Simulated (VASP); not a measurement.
# TiO2 (Cmcm) in VASP: single point with PBE

Aim: the single point of TiO2 with PBE.

All numbers are computed with VASP 6.6.1; they aren't measurements. Logs are shortened: lines on timing, memory, paths and dates and some standing lists are left out, and cuts for length are marked.

## 1. The cell of the first run

Symmetry: Cmcm, No. 63, orthorhombic system. The conventional cell has a = 2.948 Å, b = 9.593 Å, c = 10.235 Å, α = 90.00°, β = 90.00°, γ = 90.00°. Ti (site symmetry m) has 6 O at 1.83 to 2.19 Å within 2.4 Å. O (site symmetry 2/m) has 4 Ti at 2.13 Å and 2 O at 2.66 Å within 2.8 Å. O (site symmetry m2m) has 2 Ti at 1.83 Å within 2.4 Å. Within 2.8 Å of O (site symmetry m) lie 3 Ti at 1.89 to 2.19 Å and 5 O at 2.57 to 2.78 Å.

## 2. Single point, PBE

Contents of INCAR:

```
SYSTEM = TiO2
PREC = Accurate
ENCUT = 1340
EDIFF = 1E-6
ISMEAR = -1
SIGMA = 0.05
LREAL = .FALSE.
LASPH = .TRUE.
NELM = 120
ALGO = Normal
ISIF = 2
LWAVE = .FALSE.
LCHARG = .FALSE.
GGA = PE
NBANDS = 60
GGA_COMPAT = .FALSE.
```

Contents of KPOINTS:

```
regular mesh
0
G
  3 3 1
  0 0 0
```

Contents of POSCAR:

```
TiO2
1.0
    1.4740970000     -4.7965300000      0.0000000000
    1.4740970000      4.7965300000      0.0000000000
    0.0000000000      0.0000000000     10.2352230000
Ti O
4 8
Direct
    0.8669130000      0.1330870000      0.5831420000
    0.1330870000      0.8669130000      0.4168580000
    0.8669130000      0.1330870000      0.9168580000
    0.1330870000      0.8669130000      0.0831420000
    0.5000000000      0.5000000000      0.5000000000
    0.5000000000      0.5000000000      0.0000000000
    0.9342350000      0.0657650000      0.7500000000
    0.0657650000      0.9342350000      0.2500000000
    0.7544000000      0.2456000000      0.1028660000
    0.2456000000      0.7544000000      0.8971340000
    0.2456000000      0.7544000000      0.6028660000
    0.7544000000      0.2456000000      0.3971340000
```

Potentials or basis: VASP PAW PBE potentials, release 64 (Ti_sv, O_h).

Launch:

```sh
$ cat potpaw_PBE.64/Ti_sv/POTCAR potpaw_PBE.64/O_h/POTCAR > POTCAR
$ mpirun -np 1 vasp_std > vasp.out
```

OUTCAR:

```text
SYSTEM = TiO2
   PREC = Accurate
   ENCUT = 1340
   EDIFF = 1E-6
   ISMEAR = -1
   LREAL = .FALSE.
   LASPH = .TRUE.
   NELM = 120
   ISIF = 2
   GGA = PE

 ion  position               nearest neighbor table
   1  0.867  0.133  0.583-   7 1.83  11 1.89  11 1.89   5 2.13   5 2.13  12 2.19
   2  0.133  0.867  0.417-   8 1.83  12 1.89  12 1.89   5 2.13   5 2.13  11 2.19
   3  0.867  0.133  0.917-   7 1.83  10 1.89  10 1.89   6 2.13   6 2.13   9 2.19
   4  0.133  0.867  0.083-   8 1.83   9 1.89   9 1.89   6 2.13   6 2.13  10 2.19
   5  0.500  0.500  0.500-   2 2.13   1 2.13   2 2.13   1 2.13
   6  0.500  0.500  0.000-   4 2.13   3 2.13   4 2.13   3 2.13
   7  0.934  0.066  0.750-   1 1.83   3 1.83
   8  0.066  0.934  0.250-   2 1.83   4 1.83
   9  0.754  0.246  0.103-   4 1.89   4 1.89   3 2.19
  10  0.246  0.754  0.897-   3 1.89   3 1.89   4 2.19
  11  0.246  0.754  0.603-   1 1.89   1 1.89   2 2.19
  12  0.754  0.246  0.397-   2 1.89   2 1.89   1 2.19

  LATTYP: Found a base centered orthorhombic cell.
 ALAT       =     2.9481940000
 B/A-ratio  =     3.2538767802
 C/A-ratio  =     3.4716925006

  Lattice vectors:

 A1 = (   1.4740970000,  -4.7965300000,   0.0000000000)
 A2 = (   1.4740970000,   4.7965300000,   0.0000000000)
 A3 = (   0.0000000000,   0.0000000000,  10.2352230000)

Analysis of symmetry for initial positions (statically):
=====================================================================
 Subroutine PRICEL returns:
 Original cell was already a primitive cell.

 Routine SETGRP: Setting up the symmetry group for a
 base centered orthorhombic supercell.

 Subroutine GETGRP returns: Found  8 space group operations
 (whereof  4 operations were pure point group operations)
 out of a pool of  8 trial point group operations.

The static configuration has the point symmetry C_2h.
 The point group associated with its full space group is D_2h.

Analysis of symmetry for dynamics (positions and initial velocities):
=====================================================================
 Subroutine PRICEL returns:
 Original cell was already a primitive cell.

 Routine SETGRP: Setting up the symmetry group for a
 base centered orthorhombic supercell.

 Subroutine GETGRP returns: Found  8 space group operations
 (whereof  4 operations were pure point group operations)
 out of a pool of  8 trial point group operations.

The dynamic configuration has the point symmetry C_2h.
 The point group associated with its full space group is D_2h.

 Subroutine INISYM returns: Found  8 space group operations
 (whereof  4 operations are pure point group operations),
 and found     1 'primitive' translations

----------------------------------------------------------------------------------------

                                     Primitive cell

  volume of cell :     144.7373

  direct lattice vectors                    reciprocal lattice vectors
     1.474097000 -4.796530000  0.000000000     0.339190705 -0.104242025  0.000000000
     1.474097000  4.796530000  0.000000000     0.339190705  0.104242025  0.000000000
     0.000000000  0.000000000 10.235223000     0.000000000  0.000000000  0.097701828

  length of vectors
     5.017934038  5.017934038 10.235223000     0.354847480  0.354847480  0.097701828

  position of ions in fractional coordinates (direct lattice)
     0.866913000  0.133087000  0.583142000
     0.133087000  0.866913000  0.416858000
     0.866913000  0.133087000  0.916858000
     0.133087000  0.866913000  0.083142000
     0.500000000  0.500000000  0.500000000
     0.500000000  0.500000000  0.000000000
     0.934235000  0.065765000  0.750000000
     0.065765000  0.934235000  0.250000000
     0.754400000  0.245600000  0.102866000
     0.245600000  0.754400000  0.897134000
     0.245600000  0.754400000  0.602866000
     0.754400000  0.245600000  0.397134000

  ion indices of the primitive-cell ions
   primitive index   ion index
                 1           1
                 2           2
                 3           3
                 4           4
                 5           5
                 6           6
                 7           7
                 8           8
                 9           9
                10          10
                11          11
                12          12

----------------------------------------------------------------------------------------

 KPOINTS: regular mesh

Automatic generation of k-mesh.
 Grid dimensions read from file:
 generate k-points for:    3    3    1

 Generating k-lattice:

  Cartesian coordinates                     Fractional coordinates (reciprocal lattice)
     0.113063568 -0.034747342  0.000000000     0.333333333  0.000000000  0.000000000
     0.113063568  0.034747342  0.000000000     0.000000000  0.333333333  0.000000000
     0.000000000  0.000000000  0.097701828     0.000000000  0.000000000  1.000000000

  Length of vectors
     0.118282493  0.118282493  0.097701828

  Shift w.r.t. Gamma in fractional coordinates (k-lattice)
     0.000000000  0.000000000  0.000000000

 Subroutine IBZKPT returns following result:
 ===========================================

 Found      4 irreducible k-points:

 Following reciprocal coordinates:
            Coordinates               Weight
  0.000000  0.000000  0.000000      1.000000
  0.333333 -0.000000  0.000000      4.000000
  0.333333  0.333333  0.000000      2.000000
 -0.333333  0.333333  0.000000      2.000000
   k-points           NKPTS =      4   k-points in BZ     NKDIM =      4   number of bands    NBANDS=     60
   number of dos      NEDOS =    301   number of ions     NIONS =     12
   total plane-waves  NPLWV = 453600
   dimension x,y,z NGX =    60 NGY =   60 NGZ =  126
   dimension x,y,z NGXF=   120 NGYF=  120 NGZF=  252
   ions per type =               4   8
   NGX,Y,Z   is equivalent  to a cutoff of  19.88, 19.88, 20.47 a.u.
   NGXF,Y,Z  is equivalent  to a cutoff of  39.76, 39.76, 40.93 a.u.
 SYSTEM =  TiO2
   PREC   = accura    normal or accurate (medium, high low for compatibility)
   ISTART =      0    job   : 0-new  1-cont  2-samecut
   ICHARG =      2    charge: 1-file 2-atom 10-const
   ISPIN  =      1    spin polarized calculation?
   LNONCOLLINEAR =      F non collinear calculations
   LSORBIT =      F    spin-orbit coupling
   LASPH  =      T    aspherical Exc in radial PAW
   ENCUT  = 1340.0 eV  98.49 Ry    9.92 a.u.  14.98 14.98 30.55*2*pi/ulx,y,z
   NELM   =    120;   NELMIN=  2; NELMDL= -5     # of ELM steps
   EDIFF  = 0.1E-05   stopping-criterion for ELM
   LREAL  =      F    real-space projection
   EDIFFG = 0.1E-04   stopping-criterion for IOM
   NSW    =      0    number of steps for IOM
   IBRION =     -1    ionic relax: 0-MD 1-quasi-New 2-CG
   NFREE  =      0    steps in history (QN), initial steepest desc. (CG)
   ISIF   =      2    stress and relaxation
   ISYM   =      2    0-nonsym 1-usesym 2-fastsym
   POTIM  = 0.5000    time-step for ionic-motion
   TEBEG  =    0.0;   TEEND  =   0.0 temperature during run
   PSTRESS=    0.0 pullay stress
   NELECT =      96.0000    total number of electrons
   NUPDOWN=      -1.0000    fix difference up-down
   EMIN   =  10.00;   EMAX   =-10.00  energy-range for DOS
   EFERMI =   0.00;   METHOD = LEGACY
   ISMEAR =    -1;   SIGMA  =   0.05  broadening in eV -4-tet -1-fermi 0-gaus
   EFERMI_NEDOS =   21; number of points for ismear=-14 and -15
   IALGO  =     38    algorithm
   IMIX   =      4    mixing-type and parameters
     AMIX     =   0.40;   BMIX     =  1.00
     AMIX_MAG =   1.60;   BMIX_MAG =  1.00
  volume/ion in A,a.u.               =      12.06        81.39
  Fermi-wavevector in a.u.,A,eV,Ry     =   1.427705  2.697971 27.733310  2.038341
  Thomas-Fermi vector in A             =   2.547846
   LORBIT       =      0    0 simple, 1 ext, 2 COOP (PROOUT), +10 PAW based schemes
   GGA     = PE    functional components
   LHFCALC =     F    Hartree Fock is set to
   AEXX    =    0.0000 exact exchange contribution
   IVDW    =     0    specifies the selected vdW correction
   LEPSILON=     F    determine dielectric tensor
   LRPA    =     F    only Hartree local field effects (RPA)
 non-spin polarized calculation
  energy-cutoff  :     1340.00
  volume of cell :      144.74
 maximum number of plane-waves:     16147
   NGX = 29   NGY = 29   NGZ = 61

 number of electron      96.0000004 magnetization

 Free energy of the ion-electron system (eV)
  ---------------------------------------------------
  ext. energy  EPLUGINS =         0.00000000
  ---------------------------------------------------
  free energy    TOTEN  =      -106.09249691 eV

  energy without entropy =     -106.09249691  energy(sigma->0) =     -106.09249691

 E-fermi :   4.1171     XC(G=0): -10.3831

 val. band max:        2.8842473386   @ k =   0.0000   0.0000   0.0000
 cond. band min:       5.6641661428   @ k =  -0.3333   0.3333   0.0000
 fundamental gap:      2.7799188042
 Fermi energy:         4.1171394581

 k-point     1 :       0.0000    0.0000    0.0000
  band No.  band energies     occupation
      1     -53.2412      2.00000
      2     -53.2367      2.00000
      3     -53.2128      2.00000
      4     -53.2083      2.00000
      5     -29.6666      2.00000
      6     -29.6505      2.00000
[... 52 lines left out ...]
     59       7.2952      0.00000
     60       7.6050      0.00000

 k-point     2 :       0.3333   -0.0000    0.0000
  band No.  band energies     occupation
      1     -53.2049      2.00000
      2     -53.2005      2.00000
      3     -53.1880      2.00000
      4     -53.1836      2.00000
      5     -29.6697      2.00000
      6     -29.6554      2.00000
[... 52 lines left out ...]
     59       7.6355      0.00000
     60       7.7746      0.00000

 k-point     3 :       0.3333    0.3333    0.0000
  band No.  band energies     occupation
      1     -53.1977      2.00000
      2     -53.1953      2.00000
      3     -53.1932      2.00000
      4     -53.1908      2.00000
      5     -29.6530      2.00000
      6     -29.6449      2.00000
[... 52 lines left out ...]
     59       7.4482      0.00000
     60       7.7631      0.00000

 k-point     4 :      -0.3333    0.3333    0.0000
  band No.  band energies     occupation
      1     -53.2345      2.00000
      2     -53.2299      2.00000
      3     -53.2195      2.00000
      4     -53.2150      2.00000
      5     -29.6568      2.00000
      6     -29.6251      2.00000
[... 52 lines left out ...]
     59       7.5606      0.00000
     60       7.6066      0.00000

------------------------ aborting loop because EDIFF is reached ----------------------------------------

  FORCE on cell =-STRESS in cart. coord.  units (eV):
  Direction    XX          YY          ZZ          XY          YZ          ZX
  --------------------------------------------------------------------------------------
  -------------------------------------------------------------------------------------
  Total       -0.6009034     -1.4378880     -0.6962856      0.0000000      0.0000000      0.0000000
  in kB       -6.6517315    -15.9167767     -7.7075699      0.0000000      0.0000000      0.0000000
  external PRESSURE =     -10.0920260 kB  Pullay stress =       0.0000000 kB

 VOLUME and BASIS-vectors are now :
 -----------------------------------------------------------------------------
  energy-cutoff  :     1340.00
  volume of cell :      144.74
      direct lattice vectors                 reciprocal lattice vectors
     1.474097000 -4.796530000  0.000000000     0.339190705 -0.104242025  0.000000000
     1.474097000  4.796530000  0.000000000     0.339190705  0.104242025  0.000000000
     0.000000000  0.000000000 10.235223000     0.000000000  0.000000000  0.097701828

 POSITION                                       TOTAL-FORCE (eV/Angst)
 -----------------------------------------------------------------------------------
      1.47410     -3.51982      5.96859         0.000000      0.044416      0.059069
      1.47410      3.51982      4.26663         0.000000     -0.044416     -0.059069
      1.47410     -3.51982      9.38425         0.000000      0.044416     -0.059069
      1.47410      3.51982      0.85098         0.000000     -0.044416      0.059069
      1.47410      0.00000      5.11761        -0.000000      0.000000      0.000000
      1.47410      0.00000      0.00000         0.000000      0.000000      0.000000
      1.47410     -4.16564      7.67642         0.000000      0.085243      0.000000
      1.47410      4.16564      2.55881         0.000000     -0.085243      0.000000
      1.47410     -2.44047      1.05286         0.000000      0.143222     -0.054590
      1.47410      2.44047      9.18237         0.000000     -0.143222      0.054590
      1.47410      2.44047      6.17047         0.000000     -0.143222     -0.054590
      1.47410     -2.44047      4.06476         0.000000      0.143222      0.054590
 -----------------------------------------------------------------------------------
    total drift:                               -0.000000     -0.000000      0.000000

  FREE ENERGIE OF THE ION-ELECTRON SYSTEM (eV)
  ---------------------------------------------------
  free  energy   TOTEN  =      -106.0924969102 eV

  energy  without entropy=     -106.0924969102  energy(sigma->0) =     -106.09249691
```

Wall time 6.1 min (1 thread of Intel Xeon Platinum 8259CL at 2.50GHz (Skylake/Cascade Lake), shared host); peak memory 0.84 GiB.

What came out:

| Property | Result |
| --- | --- |
| Free energy | -106.0925 eV |
| Pressure | -1.0 GPa |
| Largest force | 0.153 eV/Å |
| Band gap on the k mesh | 2.78 eV (least direct gap 2.81 eV) |

Forces in eV/Å, atoms in the order of the input:
```
Ti   0.000  0.044  0.059
Ti   0.000 -0.044 -0.059
Ti   0.000  0.044 -0.059
Ti   0.000 -0.044  0.059
O    0.000  0.000  0.000
O    0.000  0.000  0.000
O    0.000  0.085  0.000
O    0.000 -0.085  0.000
O    0.000  0.143 -0.055
O    0.000 -0.143  0.055
O    0.000 -0.143 -0.055
O    0.000  0.143  0.055
```

Stress tensor (GPa, compression positive):
```
-0.67  0.00  0.00
 0.00 -1.59  0.00
 0.00  0.00 -0.77
```

Levels at points of the mesh, in eV from the valence-band top:
```
           k point  band 44  band 45  band 46  band 47  band 48  band 49  band 50  band 51  band 52  band 53
(0.00, 0.00, 0.00)    -0.51    -0.36    -0.30    -0.02     0.00     2.90     2.91     3.16     3.65     3.76
```

Caveat: the k points lie up to 0.74 Å⁻¹ apart. A k mesh can miss the band edges.
